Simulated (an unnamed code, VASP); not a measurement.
Two plane-wave programs on Ti

INCAR

```
PREC = Accurate
ENCUT = 520
EDIFF = 1E-6
ISMEAR = 0
SIGMA = 0.15
LREAL = F
LASPH = T
NELM = 100
ALGO = Fast
ISIF = 2
LWAVE = F
LCHARG = T
GGA = PS
LELF = T
LVHAR = T
NBANDS = 58
```

KPOINTS

```
Automatic mesh
0
Gamma
  10 10 10
```

Contents of POSCAR:

```
Ti
1.0
    3.2820000000      3.2820000000     -3.2820000000
    3.2820000000     -3.2820000000      3.2820000000
   -3.2820000000     -3.2820000000     -3.2820000000
Ti
8
Direct
    0.0000000000      0.0000000000      0.5263871238
    0.5000000000      0.0000000000      0.5000000000
    0.0000000000      0.5000000000      0.5000000000
    0.5000000000      0.5000000000      0.5000000000
    0.0000000000      0.0000000000      0.0000000000
    0.5000000000      0.0000000000      0.0000000000
    0.0000000000      0.5000000000      0.0000000000
    0.5000000000      0.5000000000      0.0000000000
```

Input for the unnamed code:

```yaml
crystal:
  lattice:
    - [3.282, 3.282, -3.282]
    - [3.282, -3.282, 3.282]
    - [-3.282, -3.282, -3.282]
  atoms:
    - { symbol: Ti, position: [0.0, 0.0, 0.5263871238] }
    - { symbol: Ti, position: [0.5, 0.0, 0.5] }
    - { symbol: Ti, position: [0.0, 0.5, 0.5] }
    - { symbol: Ti, position: [0.5, 0.5, 0.5] }
    - { symbol: Ti, position: [0.0, 0.0, 0.0] }
    - { symbol: Ti, position: [0.5, 0.0, 0.0] }
    - { symbol: Ti, position: [0.0, 0.5, 0.0] }
    - { symbol: Ti, position: [0.5, 0.5, 0.0] }
basis:
  ecutwfc: 420
kpoints:
  mp_grid: { grid: [10, 10, 10] }
hamiltonian:
  xc: pbesol
scf:
  occupations: { method: gaussian, width: 0.15 }
output:
  forces: true
  stress: true
  eigenvalues: true
```

Alike in both runs: task single point; functional PBEsol; k mesh 10 × 10 × 10; occupations gaussian, width 0.15 eV; no spin polarisation.

|  | VASP | unnamed code |
| --- | --- | --- |
| version | VASP 6.6.1 | unnamed code |
| potentials or method | VASP PAW PBE potentials, release 64 (Ti_sv) | scalar-relativistic, plane waves, PAW |
| plane-wave cutoff (eV) | 520 | 420 |
| valence electrons in the cell | 96 | 96 |

```tsv
	VASP	unnamed code	unnamed code less VASP
gap on the k mesh at the Fermi level (eV)	none	none	-
pressure (GPa)	-6.9	-6.5	+0.38
traceless stress, the component that is largest in VASP (GPa)	0.16	0.16	-0.001
rms of the force components (eV/Å)	0.136	0.136	+0.0003
```

VASP's potentials were made for PBE, not for PBEsol. Atom by atom the forces differ by 0.001 eV/Å (rms over components). A gap of «none» marks a metal or a gap that the smearing closes.

Run times:

- unnamed code: 44 s of wall time on 2 threads of an Intel Xeon Platinum 8259CL (Skylake/Cascade Lake), started by `dft run input.yaml --threads 2 --pin off --max-ram 5120MiB --backend cpu --events-out ev --progress --plain --runs-dir out`.

Each run was timed once on a host shared with other jobs, which can slow it. A time includes anything else that the run computed. The unnamed code was a development build. These times show the scale of the cost.
